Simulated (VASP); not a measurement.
# Pt (Fm-3m) in VASP: single point with PBE

Aim: the single point of Pt with PBE.

Everything below comes from runs of VASP 6.6.1. Logs are shortened: lines on timing, memory, paths and dates and some standing lists are left out, and cuts for length are marked.

### 1 The cell of the first run

The structure is cubic, space group Fm-3m (No. 225). The conventional cell has a = 3.970 Å, b = 3.970 Å, c = 3.970 Å, α = 90.00°, β = 90.00°, γ = 90.00°. Pt (site symmetry m-3m) has 12 Pt at 2.81 Å within 3.7 Å.

### 2 Single point, PBE

Contents of INCAR:

```
SYSTEM = Pt
  ALGO = Normal
  EDIFF = 1E-6
  ENCUT = 500
  GGA = PE
  GGA_COMPAT = .FALSE.
  ISIF = 2
  ISMEAR = 0
  LASPH = .TRUE.
  LCHARG = .FALSE.
  LREAL = .FALSE.
  LWAVE = .FALSE.
  NBANDS = 11
  NELM = 120
  PREC = Accurate
  SIGMA = 0.1
```

Contents of KPOINTS:

```
k-points
0
G
  18 18 18
  0 0 0
```

Contents of POSCAR:

```
Pt
1.0
    0.0000000000      1.9848942547      1.9848942547
    1.9848942547      0.0000000000      1.9848942547
    1.9848942547      1.9848942547      0.0000000000
Pt
1
Direct
    0.0000000000      0.0000000000      0.0000000000
```

Potentials or basis: VASP PAW PBE potentials, release 64 (Pt).

On the command line:

```
> cat potpaw_PBE.64/Pt/POTCAR > POTCAR
> mpirun -np 1 vasp_std > vasp.out
```

OUTCAR:

```text
SYSTEM = Pt
   EDIFF = 1E-6
   ENCUT = 500
   GGA = PE
   ISIF = 2
   ISMEAR = 0
   LASPH = .TRUE.
   LREAL = .FALSE.
   NELM = 120
   PREC = Accurate

 ion  position               nearest neighbor table
   1  0.000  0.000  0.000-

  LATTYP: Found a face centered cubic cell.
 ALAT       =     3.9697885094

  Lattice vectors:

 A1 = (   0.0000000000,   1.9848942547,   1.9848942547)
 A2 = (   1.9848942547,   0.0000000000,   1.9848942547)
 A3 = (   1.9848942547,   1.9848942547,   0.0000000000)

Analysis of symmetry for initial positions (statically):
=====================================================================
 Subroutine PRICEL returns:
 Original cell was already a primitive cell.

 Routine SETGRP: Setting up the symmetry group for a
 face centered cubic supercell.

 Subroutine GETGRP returns: Found 48 space group operations
 (whereof 48 operations were pure point group operations)
 out of a pool of 48 trial point group operations.

The static configuration has the point symmetry O_h .

Analysis of symmetry for dynamics (positions and initial velocities):
=====================================================================
 Subroutine PRICEL returns:
 Original cell was already a primitive cell.

 Routine SETGRP: Setting up the symmetry group for a
 face centered cubic supercell.

 Subroutine GETGRP returns: Found 48 space group operations
 (whereof 48 operations were pure point group operations)
 out of a pool of 48 trial point group operations.

The dynamic configuration has the point symmetry O_h .

 Subroutine INISYM returns: Found 48 space group operations
 (whereof 48 operations are pure point group operations),
 and found     1 'primitive' translations

----------------------------------------------------------------------------------------

                                     Primitive cell

  volume of cell :      15.6402

  direct lattice vectors                    reciprocal lattice vectors
     0.000000000  1.984894255  1.984894255    -0.251902588  0.251902588  0.251902588
     1.984894255  0.000000000  1.984894255     0.251902588 -0.251902588  0.251902588
     1.984894255  1.984894255  0.000000000     0.251902588  0.251902588 -0.251902588

  length of vectors
     2.807064375  2.807064375  2.807064375     0.436308081  0.436308081  0.436308081

[... 76 lines left out ...]
   ENCUT  =  500.0 eV  36.75 Ry    6.06 a.u.   5.12  5.12  5.12*2*pi/ulx,y,z
   NELM   =    120;   NELMIN=  2; NELMDL= -5     # of ELM steps
   EDIFF  = 0.1E-05   stopping-criterion for ELM
   LREAL  =      F    real-space projection
   EDIFFG = 0.1E-04   stopping-criterion for IOM
   NSW    =      0    number of steps for IOM
   IBRION =     -1    ionic relax: 0-MD 1-quasi-New 2-CG
   NFREE  =      0    steps in history (QN), initial steepest desc. (CG)
   ISIF   =      2    stress and relaxation
   ISYM   =      2    0-nonsym 1-usesym 2-fastsym
   POTIM  = 0.5000    time-step for ionic-motion
   TEBEG  =    0.0;   TEEND  =   0.0 temperature during run
   PSTRESS=    0.0 pullay stress
   NELECT =      10.0000    total number of electrons
   NUPDOWN=      -1.0000    fix difference up-down
   EMIN   =  10.00;   EMAX   =-10.00  energy-range for DOS
   EFERMI =   0.00;   METHOD = LEGACY
   ISMEAR =     0;   SIGMA  =   0.10  broadening in eV -4-tet -1-fermi 0-gaus
   EFERMI_NEDOS =   21; number of points for ismear=-14 and -15
   IALGO  =     38    algorithm
   IMIX   =      4    mixing-type and parameters
     AMIX     =   0.40;   BMIX     =  1.00
     AMIX_MAG =   1.60;   BMIX_MAG =  1.00
  volume/ion in A,a.u.               =      15.64       105.55
  Fermi-wavevector in a.u.,A,eV,Ry     =   1.410352  2.665178 27.063242  1.989092
  Thomas-Fermi vector in A             =   2.532314
   LORBIT       =      0    0 simple, 1 ext, 2 COOP (PROOUT), +10 PAW based schemes
   GGA     = PE    functional components
   LHFCALC =     F    Hartree Fock is set to
   AEXX    =    0.0000 exact exchange contribution
   IVDW    =     0    specifies the selected vdW correction
   LEPSILON=     F    determine dielectric tensor
   LRPA    =     F    only Hartree local field effects (RPA)
 non-spin polarized calculation
 Gauss-broadening in eV      SIGMA  =   0.10
  energy-cutoff  :      500.00
  volume of cell :       15.64
 maximum number of plane-waves:       411
   NGX = 11   NGY = 11   NGZ = 11

 number of electron      10.0000002 magnetization

 Free energy of the ion-electron system (eV)
  ---------------------------------------------------
  ext. energy  EPLUGINS =         0.00000000
  ---------------------------------------------------
  free energy    TOTEN  =        -6.09997147 eV

  energy without entropy =       -6.08870061  energy(sigma->0) =       -6.09433604

 E-fermi :  10.5780     XC(G=0): -13.2730

 val. band max:       10.5776803571   @ k =  -0.3333   0.3889   0.1111
 cond. band min:      10.5886353413   @ k =   0.4444   0.1111   0.0000
 fundamental gap:      0.0109549843
 Fermi energy:        10.5780075215

 k-point     1 :       0.0000    0.0000    0.0000
  band No.  band energies     occupation
      1       0.7654      2.00000
      2       7.0067      2.00000
      3       7.0067      2.00000
      4       7.0067      2.00000
      5       9.0353      2.00000
      6       9.0353      2.00000
      7      25.3133      0.00000
      8      30.0740      0.00000
      9      30.0740      0.00000
     10      30.0740      0.00000
     11      35.2870      0.00000
[... 309 lines left out ...]
 k-point    24 :      -0.2222    0.0556    0.0000
  band No.  band energies     occupation
      1       2.7526      2.00000
      2       6.5459      2.00000
      3       7.3793      2.00000
      4       7.4428      2.00000
      5       8.8600      2.00000
      6       9.4986      2.00000
      7      24.0582      0.00000
      8      27.0466      0.00000
      9      31.2622      0.00000
     10      32.7760      0.00000
     11      33.9795      0.00000

 [... further k-points ...]
[... 5 lines left out ...]
  --------------------------------------------------------------------------------------
  -------------------------------------------------------------------------------------
  Total       -0.0403313     -0.0403313     -0.0403313      0.0000000      0.0000000     -0.0000000
  in kB       -4.1315269     -4.1315269     -4.1315269      0.0000000      0.0000000     -0.0000000
  external PRESSURE =      -4.1315269 kB  Pullay stress =       0.0000000 kB

 VOLUME and BASIS-vectors are now :
 -----------------------------------------------------------------------------
  energy-cutoff  :      500.00
  volume of cell :       15.64
      direct lattice vectors                 reciprocal lattice vectors
     0.000000000  1.984894255  1.984894255    -0.251902588  0.251902588  0.251902588
     1.984894255  0.000000000  1.984894255     0.251902588 -0.251902588  0.251902588
     1.984894255  1.984894255  0.000000000     0.251902588  0.251902588 -0.251902588

 POSITION                                       TOTAL-FORCE (eV/Angst)
 -----------------------------------------------------------------------------------
      0.00000      0.00000      0.00000        -0.000000     -0.000000     -0.000000
 -----------------------------------------------------------------------------------
    total drift:                               -0.000000     -0.000000     -0.000000

  FREE ENERGIE OF THE ION-ELECTRON SYSTEM (eV)
  ---------------------------------------------------
  free  energy   TOTEN  =        -6.0999714748 eV

  energy  without entropy=       -6.0887006078  energy(sigma->0) =       -6.09433604
```

stdout:

```text
POSCAR found type information on POSCAR Pt
 POSCAR found :  1 types and       1 ions
 scaLAPACK will be used
 LDA part: xc-table for (Slater+PW92), standard interpolation
 POSCAR, INCAR and KPOINTS ok, starting setup
 FFT: planning ... GRIDC
 FFT: planning ... GRID_SOFT
 FFT: planning ... GRID
 WAVECAR not read
 entering main loop
```

Wall time 24 s (1 thread of AMD EPYC (Zen 3), shared host); peak memory 0.12 GiB.

Results:

- Free energy: -6.1000 eV
- Pressure: -0.4 GPa
- Band gap on the k mesh: zero (bands 5 and 6 overlap by 2.09 eV)

Caveat: spin-orbit coupling is left out, which moves the levels of the heavy elements.
